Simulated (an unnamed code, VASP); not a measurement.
Two plane-wave programs on ZnSe7

```
Zn Se
1.0
     0.00000    4.35950    4.35950
     4.35950    0.00000    4.35950
     4.35950    4.35950    0.00000
Zn Se
1 7
Direct
  0.00000 0.00000 0.00000
  0.00000 0.50000 0.50000
  0.50000 0.00000 0.50000
  0.50000 0.50000 0.50000
  0.00000 0.50000 0.00000
  0.50000 0.00000 0.00000
  0.00000 0.00000 0.50000
  0.50000 0.50000 0.00000
```

Alike in both runs: functional PBE; k mesh 3 × 3 × 3; occupations gaussian, width 0.2 eV; no spin polarisation.

The unnamed code relaxed the structure, and its values are those at the end. VASP's run is a single point on that final structure, the one shown.

|  | VASP | unnamed code |
| --- | --- | --- |
| version | VASP 6.6.1 | unnamed code |
| potentials or method | VASP PAW PBE potentials, release 64 (Zn, Se) | scalar-relativistic, plane waves, PAW |
| plane-wave cutoff (eV) | 500 | 420 |
| valence electrons in the cell | 54 | 124 |

The unnamed code gave:

```
gap on the k mesh at the Fermi level (eV) : none
pressure (GPa)                            : -0.2
```

Problem. What did VASP give for the same quantities?

Solution. gap on the k mesh at the Fermi level (eV): none; pressure (GPa): -0.1.

A gap of «none» marks a metal or a gap that the smearing closes. VASP's potentials hold 54 valence electrons a cell and the unnamed code's 124, so a difference there can come from the potentials and not from the codes.

The k mesh is coarse, so the values compare programs but aren't converged.

How long it took:

- unnamed code: 17 s of wall time on 1 thread of an Intel Xeon Platinum 8375C (Ice Lake), started by `dft run input.yaml --threads 1 --pin off --max-ram 2560MiB --backend cpu --events-out ev --progress --plain --runs-dir out`.

Each run was timed once on a host shared with other jobs, which can slow it. The unnamed code's time covers its whole relaxation, of 5 steps. The unnamed code was a development build. These times show the scale of the cost.
